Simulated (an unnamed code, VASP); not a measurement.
# Two plane-wave programs on MgF2

```xyz
3
Lattice="0.0000 2.5424 2.5424 2.5424 0.0000 2.5424 2.5424 2.5424 0.0000" Properties=species:S:1:pos:R:3 pbc="T T T"
Mg    0.0000    0.0000    0.0000
F     3.8135    3.8135    3.8135
F     1.2712    1.2712    1.2712
```

Alike in both runs: task single point; functional PBE; k mesh 6 × 6 × 6; occupations gaussian, width 0.1 eV; no spin polarisation.

|  | VASP | unnamed code |
| --- | --- | --- |
| version | VASP 6.6.1 | unnamed code |
| potentials or method | VASP PAW PBE potentials, release 64 (Mg, F), cutoff 600 eV | scalar-relativistic, plane waves, PAW |
| valence electrons in the cell | 16 | 24 |

|  | VASP | unnamed code | unnamed code less VASP |
| --- | --- | --- | --- |
| gap on the k mesh at the Fermi level (eV) | 5.81 | 5.85 | +0.040 |
| least direct gap on the mesh (eV) | 6.41 | 6.45 | +0.038 |
| pressure (GPa) | -5.8 | -4.8 | +1.03 |

The functional is the same, so the differences come from potentials, cutoffs and numerics. VASP's potentials hold 16 valence electrons a cell and the unnamed code's 24, so a difference there can come from the potentials and not from the codes.

Run times:

|  | VASP | unnamed code |
| --- | --- | --- |
| wall time | not given | 0.38 s |
| run on | 1 core | 1 thread |
| processor | Intel Xeon 8259CL | Intel Xeon 6975P-C (Granite Rapids) |
| launch command | `mpirun -np 1 vasp_std > vasp.out` | `dft run input.yaml --threads 1 --pin off --max-ram 2560MiB --backend cpu --events-out ev --progress --plain --runs-dir out` |

Each run was timed once on a host shared with other jobs, which can slow it. A time includes anything else that the run computed. The unnamed code was a development build. These times show the scale of the cost.
